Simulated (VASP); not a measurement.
CaO:

```xyz
2
Lattice="0.0000 2.4065 2.4065 2.4065 0.0000 2.4065 2.4065 2.4065 0.0000" Properties=species:S:1:pos:R:3 pbc="T T T"
Ca    0.0000    0.0000    0.0000
O     2.4065    2.4065    2.4065
```

| Property | Result |
| --- | --- |
| Program | VASP 6.6.1 |
| Task | relaxation of cell and atoms |
| Functional | LDA |
| Potentials or basis | VASP PAW LDA potentials, release 64 (Ca_sv, O) |
| Cutoff | 600 eV |
| k mesh | 8 × 8 × 8 |
| Occupations | gaussian, width 0.02 eV |
| Spin | no spin polarisation |

At the start: pressure -6.8 GPa; volume 13.94 Å³/atom.

Where does the relaxation end?

Over 3 steps the energy falls by 18.1 meV/atom and the volume is 13.12 Å³/atom (-5.8 %); space group Fm-3m (No. 225, to 0.1 Å) before and after.

The path:
| step | energy change (eV) | largest force (eV/Å) | pressure (GPa) | volume (Å³) |
| --- | --- | --- | --- | --- |
| 1 | 0.0000 | 0.0000 | -6.78 | 27.87 |
| 2 | -0.0287 | 0.0000 | 3.62 | 25.56 |
| 3 | -0.0363 | 0.0000 | -0.01 | 26.25 |

Final structure:
```
Ca O
1.0
     0.00000    2.35880    2.35880
     2.35880    0.00000    2.35880
     2.35880    2.35880    0.00000
Ca O
1 1
Direct
  0.00000 0.00000 0.00000
  0.50000 0.50000 0.50000
```

The LDA cell relaxation behind this (2 atoms in its input) needed 21 s on one MPI rank of Intel Xeon Platinum 8488C (Sapphire Rapids). The command was `mpirun -np 1 vasp_std > vasp.out`. The host was shared with other jobs.
